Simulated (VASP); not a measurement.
A run of VASP 6.6.1 is set up as follows.

POSCAR

```
CuI
1.0
    0.0000000000      3.0120291112      3.0120291112
    3.0120291112      0.0000000000      3.0120291112
    3.0120291112      3.0120291112      0.0000000000
Cu I
1 1
Direct
    0.0000000000      0.0000000000      0.0000000000
    0.2500000000      0.2500000000      0.2500000000
```

The input INCAR.step1:

```
SYSTEM = CuI
ALGO = Normal
EDIFF = 1E-8
ENCUT = 500
GGA = PE
ISMEAR = 0
LASPH = .True.
LCHARG = .False.
LREAL = .False.
LWAVE = .True.
NELM = 60
PREC = Accurate
SIGMA = 0.01
```

Contents of INCAR.step2:

```
SYSTEM = CuI
ALGO = Exact
EDIFF = 1E-8
ENCUT = 500
GGA = PE
ISMEAR = 0
ISTART = 1
LASPH = .True.
LCHARG = .False.
LOPTICS = .True.
LREAL = .False.
LWAVE = .True.
NBANDS = 81
NELM = 1
PREC = Accurate
SIGMA = 0.01
```

Contents of INCAR.step3:

```
SYSTEM = CuI
ALGO = EVGW0
EDIFF = 1E-8
ENCUT = 500
ENCUTGW = 150.0
GGA = PE
ISMEAR = 0
ISTART = 1
LASPH = .True.
LCHARG = .False.
LREAL = .False.
LWAVE = .False.
NBANDS = 81
NBANDSGW = 17
NELMGW = 1
NOMEGA = 96
OMEGAMAX = 20
PREC = Accurate
PRECFOCK = Fast
SIGMA = 0.01
```

File KPOINTS:

```
k-points
0
Gamma
  4 4 4
  0 0 0
```

Potentials or basis: VASP PAW PBE potentials, release 64 (Cu_GW, I_GW).

The run is started by

```bash
$ cat potpaw_PBE.64/Cu_GW/POTCAR potpaw_PBE.64/I_GW/POTCAR > POTCAR
$ cp INCAR.step1 INCAR
$ mpirun -np 1 vasp_std > vasp.out
$ cp INCAR.step2 INCAR
$ mpirun -np 1 vasp_std > vasp.out
$ cp INCAR.step3 INCAR
$ mpirun -np 1 vasp_std > vasp.out
```

**Question.** What does it give for the quasiparticle gap?

**Answer.** 2.16 eV.

**Question.** Predict the least direct quasiparticle gap.

**Answer.** 2.16 eV.

**Question.** Predict the band gap of the starting levels on the mesh.

**Answer.** 1.16 eV.

**Question.** Predict the least direct gap of the starting levels on the mesh.

**Answer.** 1.16 eV.

Caveat: the k points lie up to 0.45 Å⁻¹ apart; bands, screening cutoff and mesh are small and nothing is extrapolated, so the quasiparticle values aren't converged; spin-orbit coupling is left out, which moves the levels of the heavy elements.

Run time: the VASP run behind this (2 atoms in its input) took 4.7 min of wall time on one MPI rank of Intel Xeon 6975P-C (Granite Rapids). The host was shared with other jobs, which can slow a run.
